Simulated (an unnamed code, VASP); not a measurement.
**InAs in VASP and in the unnamed code**

```
In As
1.0
     4.06478    0.00000    0.00000
     0.00000    4.06478    0.00000
     0.00000    0.00000   11.50920
In As
4 4
Direct
  0.00092 0.50000 0.25000
  0.50000 0.99908 0.50000
  0.50000 0.00092 0.00000
  0.99908 0.50000 0.75000
  0.00000 0.49908 0.50000
  0.50092 0.00000 0.25000
  0.49908 0.00000 0.75000
  0.00000 0.50092 0.00000
```

Alike in both runs: functional PBE; k mesh 10 × 10 × 4; occupations gaussian, width 0.1 eV; no spin polarisation.

The unnamed code relaxed the structure, and its values are those at the end. VASP's run is a single point on that final structure, the one shown.

```csv
,VASP,unnamed code
version,VASP 6.6.1,unnamed code
potentials or method,"VASP PAW PBE potentials, release 64 (In_d, As)","scalar-relativistic, plane waves, PAW"
plane-wave cutoff (eV),520,420
valence electrons in the cell,72,112
```

|  | VASP | unnamed code | unnamed code less VASP |
| --- | --- | --- | --- |
| gap on the k mesh at the Fermi level (eV) | none | none | - |
| pressure (GPa) | 0.2 | 0.0 | -0.18 |

A gap of «none» marks a metal or a gap that the smearing closes. With one functional, cell and mesh, what is left measures potentials, basis and numerics. VASP's potentials hold 72 valence electrons a cell and the unnamed code's 112, so a difference there can come from the potentials and not from the codes.

How long it took:

- unnamed code: 10.0 min of wall time on 1 thread of an Arm Neoverse V1, started by `dft run input.yaml --threads 1 --pin off --max-ram 2560MiB --backend cpu --events-out ev --progress --plain --runs-dir out`.

Each time is that of a single run on a shared host, so it is rough. The unnamed code's time covers its whole relaxation, of 5 steps. The unnamed code was a development build.
